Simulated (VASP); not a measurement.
# WS2 (2H sheet) in VASP: notebook

WS2 (2H sheet) is run at these levels: PBEsol; tasks: single point.

Program: VASP 6.6.1. These are calculated values, not measurements. Logs are shortened: lines on timing, memory, paths and dates and some standing lists are left out, and cuts for length are marked.

## (1) The cell of the first run

The cell holds a slab with vacuum, 3 atoms: a = 3.146 Å, b = 3.146 Å, c = 30.231 Å, α = 90.00°, β = 90.00°, γ = 120.00°.

## (2) Single point, PBEsol

INCAR reads:

```
SYSTEM = WS2
ALGO     = Normal         ! electronic algorithm
DIPOL    = 0.5 0.5 0.298
EDIFF    = 1E-6           ! SCF threshold, eV
ENCUT    = 520            ! plane-wave cutoff, eV
GGA      = PS             ! functional
IDIPOL   = 3            
ISIF     = 2              ! what is computed and relaxed
ISMEAR   = 0              ! smearing method
LASPH    = .TRUE.         ! aspherical terms in the spheres
LCHARG   = .FALSE.        ! write CHGCAR
LDIPOL   = .TRUE.       
LREAL    = .FALSE.        ! projectors in reciprocal space
LWAVE    = .FALSE.        ! write WAVECAR
NBANDS   = 20             ! bands
NELM     = 100            ! most SCF steps
PREC     = Accurate       ! precision mode
SIGMA    = 0.02           ! smearing width, eV
```

KPOINTS reads:

```
k-points
0
G
  12 12 1
  0 0 0
```

POSCAR reads:

```
WS2
1.0
    3.1455172623      0.0000000000      0.0000000000
   -1.5727586312      2.7240978572      0.0000000000
    0.0000000000      0.0000000000     30.2307973600
W S
1 2
Direct
    0.3333333333      0.6666666667      0.2977096467
    0.6666666667      0.3333333333      0.3495436088
    0.6666666667      0.3333333333      0.2458756845
```

Potentials or basis: VASP PAW PBE potentials, release 64 (W_sv, S).

Started as:

```
> cat potpaw_PBE.64/W_sv/POTCAR potpaw_PBE.64/S/POTCAR > POTCAR
> mpirun -np 1 vasp_std > vasp.out
```

OUTCAR:

```text
SYSTEM = WS2
   EDIFF = 1E-6
   ENCUT = 520
   GGA = PS
   ISIF = 2
   ISMEAR = 0
   LASPH = .TRUE.
   LREAL = .FALSE.
   NELM = 100
   PREC = Accurate

 ion  position               nearest neighbor table
   1  0.333  0.667  0.298-   2 2.40   2 2.40   2 2.40   3 2.40   3 2.40   3 2.40
   2  0.667  0.333  0.350-   1 2.40   1 2.40   1 2.40
   3  0.667  0.333  0.246-   1 2.40   1 2.40   1 2.40

  LATTYP: Found a hexagonal cell.
 ALAT       =     3.1455172623
 C/A-ratio  =     9.6107555099

  Lattice vectors:

 A1 = (   3.1455172623,   0.0000000000,   0.0000000000)
 A2 = (  -1.5727586312,   2.7240978572,   0.0000000000)
 A3 = (   0.0000000000,   0.0000000000,  30.2307973600)

Analysis of symmetry for initial positions (statically):
=====================================================================
 Subroutine PRICEL returns:
 Original cell was already a primitive cell.

 Routine SETGRP: Setting up the symmetry group for a
 hexagonal supercell.

 Subroutine GETGRP returns: Found 12 space group operations
 (whereof  6 operations were pure point group operations)
 out of a pool of 24 trial point group operations.

The static configuration has the point symmetry C_3v.
 The point group associated with its full space group is D_3h.

Analysis of symmetry for dynamics (positions and initial velocities):
=====================================================================
 Subroutine PRICEL returns:
 Original cell was already a primitive cell.

 Routine SETGRP: Setting up the symmetry group for a
 hexagonal supercell.

 Subroutine GETGRP returns: Found 12 space group operations
 (whereof  6 operations were pure point group operations)
 out of a pool of 24 trial point group operations.

The dynamic configuration has the point symmetry C_3v.
 The point group associated with its full space group is D_3h.

 Subroutine INISYM returns: Found 12 space group operations
 (whereof  6 operations are pure point group operations),
 and found     1 'primitive' translations

----------------------------------------------------------------------------------------

                                     Primitive cell

  volume of cell :     259.0385

  direct lattice vectors                    reciprocal lattice vectors
     3.145517262  0.000000000  0.000000000     0.317912736  0.183547004  0.000000000
    -1.572758631  2.724097857  0.000000000     0.000000000  0.367094008  0.000000000
     0.000000000  0.000000000 30.230797360     0.000000000  0.000000000  0.033078850

  length of vectors
     3.145517262  3.145517262 30.230797360     0.367094008  0.367094008  0.033078850

  position of ions in fractional coordinates (direct lattice)
     0.333333333  0.666666667  0.297709647
     0.666666667  0.333333333  0.349543609
     0.666666667  0.333333333  0.245875684

  ion indices of the primitive-cell ions
   primitive index   ion index
                 1           1
                 2           2
                 3           3

----------------------------------------------------------------------------------------

 KPOINTS: k-points

Automatic generation of k-mesh.
 Grid dimensions read from file:
 generate k-points for:   12   12    1

 Generating k-lattice:

  Cartesian coordinates                     Fractional coordinates (reciprocal lattice)
     0.026492728  0.015295584  0.000000000     0.083333333  0.000000000  0.000000000
     0.000000000  0.030591167  0.000000000     0.000000000  0.083333333  0.000000000
     0.000000000  0.000000000  0.033078850     0.000000000  0.000000000  1.000000000

  Length of vectors
     0.030591167  0.030591167  0.033078850

  Shift w.r.t. Gamma in fractional coordinates (k-lattice)
     0.000000000  0.000000000  0.000000000

 Subroutine IBZKPT returns following result:
 ===========================================

 Found     19 irreducible k-points:

 Following reciprocal coordinates:
            Coordinates               Weight
  0.000000  0.000000  0.000000      1.000000
  0.083333  0.000000  0.000000      6.000000
  0.166667  0.000000  0.000000      6.000000
  0.250000 -0.000000  0.000000      6.000000
  0.333333  0.000000  0.000000      6.000000
  0.416667  0.000000  0.000000      6.000000
[... 11 lines left out ...]
  0.333333  0.250000  0.000000     12.000000
  0.333333  0.333333  0.000000      2.000000
   k-points           NKPTS =     19   k-points in BZ     NKDIM =     19   number of bands    NBANDS=     20
   number of dos      NEDOS =    301   number of ions     NIONS =      3
   total plane-waves  NPLWV = 138240
   dimension x,y,z NGX =    24 NGY =   24 NGZ =  240
   dimension x,y,z NGXF=    48 NGYF=   48 NGZF=  480
   ions per type =               1   2
   NGX,Y,Z   is equivalent  to a cutoff of  12.68, 12.68, 13.20 a.u.
   NGXF,Y,Z  is equivalent  to a cutoff of  25.37, 25.37, 26.40 a.u.
 SYSTEM =  WS2
   PREC   = accura    normal or accurate (medium, high low for compatibility)
   ISTART =      0    job   : 0-new  1-cont  2-samecut
   ICHARG =      2    charge: 1-file 2-atom 10-const
   ISPIN  =      1    spin polarized calculation?
   LNONCOLLINEAR =      F non collinear calculations
   LSORBIT =      F    spin-orbit coupling
   LASPH  =      T    aspherical Exc in radial PAW
   ENCUT  =  520.0 eV  38.22 Ry    6.18 a.u.   5.85  5.85 56.21*2*pi/ulx,y,z
   NELM   =    100;   NELMIN=  2; NELMDL= -5     # of ELM steps
   EDIFF  = 0.1E-05   stopping-criterion for ELM
   LREAL  =      F    real-space projection
   EDIFFG = 0.1E-04   stopping-criterion for IOM
   NSW    =      0    number of steps for IOM
   IBRION =     -1    ionic relax: 0-MD 1-quasi-New 2-CG
   NFREE  =      0    steps in history (QN), initial steepest desc. (CG)
   ISIF   =      2    stress and relaxation
   ISYM   =      2    0-nonsym 1-usesym 2-fastsym
   POTIM  = 0.5000    time-step for ionic-motion
   TEBEG  =    0.0;   TEEND  =   0.0 temperature during run
   PSTRESS=    0.0 pullay stress
   NELECT =      26.0000    total number of electrons
   NUPDOWN=      -1.0000    fix difference up-down
   EMIN   =  10.00;   EMAX   =-10.00  energy-range for DOS
   EFERMI =   0.00;   METHOD = LEGACY
   ISMEAR =     0;   SIGMA  =   0.02  broadening in eV -4-tet -1-fermi 0-gaus
   EFERMI_NEDOS =   21; number of points for ismear=-14 and -15
   IALGO  =     38    algorithm
   IMIX   =      4    mixing-type and parameters
     AMIX     =   0.40;   BMIX     =  1.00
     AMIX_MAG =   1.60;   BMIX_MAG =  1.00
  volume/ion in A,a.u.               =      86.35       582.69
  Fermi-wavevector in a.u.,A,eV,Ry     =   0.760813  1.437728  7.875544  0.578836
  Thomas-Fermi vector in A             =   1.859914
   LORBIT       =      0    0 simple, 1 ext, 2 COOP (PROOUT), +10 PAW based schemes
   GGA     = PS    functional components
   LHFCALC =     F    Hartree Fock is set to
   AEXX    =    0.0000 exact exchange contribution
   IVDW    =     0    specifies the selected vdW correction
   LEPSILON=     F    determine dielectric tensor
   LRPA    =     F    only Hartree local field effects (RPA)
 non-spin polarized calculation
 Gauss-broadening in eV      SIGMA  =   0.02
  energy-cutoff  :      520.00
  volume of cell :      259.04
 maximum number of plane-waves:      7014
 NGX is ok and might be reduce to    24
   NGX = 11   NGY = 11   NGZ =113

 dipolmoment           0.000000      0.000000      0.000000 electrons x Angstroem

 number of electron      25.9999995 magnetization

 dipolmoment           0.000000      0.000000     -0.000000 electrons x Angstroem

 Free energy of the ion-electron system (eV)
  ---------------------------------------------------
  ext. energy  EPLUGINS =         0.00000000
  ---------------------------------------------------
  free energy    TOTEN  =       -25.24807470 eV

  energy without entropy =      -25.24807470  energy(sigma->0) =      -25.24807470

 E-fermi :  -2.9699     XC(G=0):  -2.6043

 val. band max:       -3.1484808504   @ k =   0.3333   0.3333   0.0000
 cond. band min:      -1.2063456377   @ k =   0.3333   0.3333   0.0000
 fundamental gap:      1.9421352127
 Fermi energy:        -2.9699473702

 k-point     1 :       0.0000    0.0000    0.0000
  band No.  band energies     occupation
      1     -77.0536      2.00000
      2     -41.3323      2.00000
      3     -41.1374      2.00000
      4     -41.1374      2.00000
      5     -18.0406      2.00000
      6     -16.3473      2.00000
[... 12 lines left out ...]
     19       2.2600      0.00000
     20       2.5047      0.00000

 k-point     2 :       0.0833    0.0000    0.0000
  band No.  band energies     occupation
      1     -77.0523      2.00000
      2     -41.3276      2.00000
      3     -41.1636      2.00000
      4     -41.1434      2.00000
      5     -17.9193      2.00000
      6     -16.3027      2.00000
[... 12 lines left out ...]
     19       2.4013      0.00000
     20       2.7345      0.00000

 k-point     3 :       0.1667    0.0000    0.0000
  band No.  band energies     occupation
      1     -77.0486      2.00000
      2     -41.3146      2.00000
      3     -41.2345      2.00000
      4     -41.1599      2.00000
      5     -17.5738      2.00000
      6     -16.1757      2.00000
[... 12 lines left out ...]
     19       2.8126      0.00000
     20       3.1814      0.00000

 k-point     4 :       0.2500   -0.0000    0.0000
  band No.  band energies     occupation
      1     -77.0436      2.00000
      2     -41.3301      2.00000
      3     -41.2968      2.00000
      4     -41.1823      2.00000
      5     -17.0589      2.00000
      6     -15.9886      2.00000
[... 314 lines left out ...]
 k-point    18 :       0.3333    0.2500    0.0000
  band No.  band energies     occupation
      1     -77.0318      2.00000
      2     -41.4514      2.00000
      3     -41.3375      2.00000
      4     -41.2547      2.00000
      5     -15.5245      2.00000
      6     -15.4122      2.00000
[... 12 lines left out ...]
     19       4.6835      0.00000
     20       6.0390      0.00000

 k-point    19 :       0.3333    0.3333    0.0000
  band No.  band energies     occupation
      1     -77.0311      2.00000
      2     -41.4212      2.00000
      3     -41.3837      2.00000
      4     -41.2523      2.00000
      5     -15.4231      2.00000
      6     -15.3658      2.00000
[... 12 lines left out ...]
     19       4.0477      0.00000
     20       6.2255      0.00000

------------------------ aborting loop because EDIFF is reached ----------------------------------------

 vacuum level on the upper side and lower side of the slab       (xc-potential included)        -0.007        -0.007

  FORCE on cell =-STRESS in cart. coord.  units (eV):
  Direction    XX          YY          ZZ          XY          YZ          ZX
  --------------------------------------------------------------------------------------
  -------------------------------------------------------------------------------------
  Total        0.0440432      0.0440432      0.0372070     -0.0000000     -0.0000000     -0.0000000
  in kB        0.2724111      0.2724111      0.2301289     -0.0000000     -0.0000000     -0.0000000
  external PRESSURE =       0.2583171 kB  Pullay stress =       0.0000000 kB

 VOLUME and BASIS-vectors are now :
 -----------------------------------------------------------------------------
  energy-cutoff  :      520.00
  volume of cell :      259.04
      direct lattice vectors                 reciprocal lattice vectors
     3.145517262  0.000000000  0.000000000     0.317912736  0.183547004  0.000000000
    -1.572758631  2.724097857  0.000000000     0.000000000  0.367094008  0.000000000
     0.000000000  0.000000000 30.230797360     0.000000000  0.000000000  0.033078850

 POSITION                                       TOTAL-FORCE (eV/Angst)
 -----------------------------------------------------------------------------------
     -0.00000      1.81607      9.00000         0.000000     -0.000000     -0.000000
      1.57276      0.90803     10.56698        -0.000000      0.000000      0.020652
      1.57276      0.90803      7.43302        -0.000000      0.000000     -0.020652
 -----------------------------------------------------------------------------------
    total drift:                                0.000000     -0.000000     -0.000015

  FREE ENERGIE OF THE ION-ELECTRON SYSTEM (eV)
  ---------------------------------------------------
  free  energy   TOTEN  =       -25.2480747012 eV

  energy  without entropy=      -25.2480747012  energy(sigma->0) =      -25.24807470

 vacuum level on the upper side and lower side of the slab         2.550         2.550
```

Wall time 98 s (1 thread of Intel Xeon 6975P-C (Granite Rapids), shared host); peak memory 0.4 GiB.

Results:

| Property | Result |
| --- | --- |
| Free energy | -25.2481 eV |
| Largest force | 0.021 eV/Å |
| Band gap on the k mesh | 1.94 eV, direct |

Forces in eV/Å, atoms in the order of the input:
```
W    0.000  0.000  0.000
S    0.000  0.000  0.021
S    0.000  0.000 -0.021
```

Levels at points of the mesh, in eV from the valence-band top:
```csv
k point,band 9,band 10,band 11,band 12,band 13,band 14,band 15,band 16,band 17,band 18
"(0.00, 0.00, 0.00)",-2.85,-2.20,-1.57,-1.57,-0.14,2.99,2.99,3.17,3.17,5.12
"(0.50, 0.00, 0.00)",-4.52,-3.44,-2.19,-1.19,-0.97,3.01,3.43,4.09,4.86,5.18
```

Caveat: the PAW data sets were made with another functional, which shifts forces and pressure a little; spin-orbit coupling is left out, which moves the levels of the heavy elements.

[end of part 1 of 2]
